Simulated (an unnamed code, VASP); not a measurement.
**Cd4Se3 in VASP and in the unnamed code**

```
Cd Se
1.0
     5.26964    0.00000    0.00000
     0.00000    5.26964    0.00000
     0.00000    0.00000    5.26964
Cd Se
4 3
Cartesian
  2.6348 2.6348 2.6348
  2.6348 0.0000 0.0000
  0.0000 2.6348 0.0000
  0.0000 0.0000 2.6348
  2.6348 2.6348 0.0000
  0.0000 2.6348 2.6348
  2.6348 0.0000 2.6348
```

Change from the starting cell: species swapped into the W3N4 type (Pm-3m, No. 221).

Alike in both runs: task relaxation of cell and atoms; functional PBE; k mesh 3 × 3 × 3; occupations gaussian, width 0.2 eV; no spin polarisation.

|  | VASP | unnamed code |
| --- | --- | --- |
| version | VASP 6.6.1 | unnamed code |
| potentials or method | VASP PAW PBE potentials, release 64 (Cd, Se), cutoff 600 eV | scalar-relativistic, plane waves, PAW |
| valence electrons in the cell | 66 | 128 |

VASP gave:

```
gap on the k mesh at the Fermi level, each at its own relaxed structure (eV) : none
relaxed volume (Å³/atom)                                                     : 26.34
relaxed length of the cell vector where the two differ most in proportion (Å)              : 5.692
```

Question: Which values does the unnamed code return?

Answer: gap on the k mesh at the Fermi level, each at its own relaxed structure (eV): none; relaxed volume (Å³/atom): 26.27; relaxed length of the cell vector where the two differ most in proportion (Å): 5.687.

A gap of «none» marks a metal or a gap that the smearing closes. VASP's potentials hold 66 valence electrons a cell and the unnamed code's 128, so a difference there can come from the potentials and not from the codes.

The k mesh is coarse, so the values compare programs but aren't converged. Noted on VASP's run: the volume moved by over 15 %.

Time and hardware:

|  | VASP | unnamed code |
| --- | --- | --- |
| wall time | not given | 12 s |
| run on | 1 core | 1 thread |
| processor | AMD EPYC 7R13 | Intel Xeon 6975P-C (Granite Rapids) |
| launch command | `mpirun -np 1 vasp_std > vasp.out` | `dft run input.yaml --threads 1 --pin off --max-ram 2560MiB --backend cpu --events-out ev --progress --plain --runs-dir out` |

Each run was timed once on a host shared with other jobs, which can slow it. The unnamed code's time covers its whole relaxation, of 5 steps. The unnamed code was a development build.
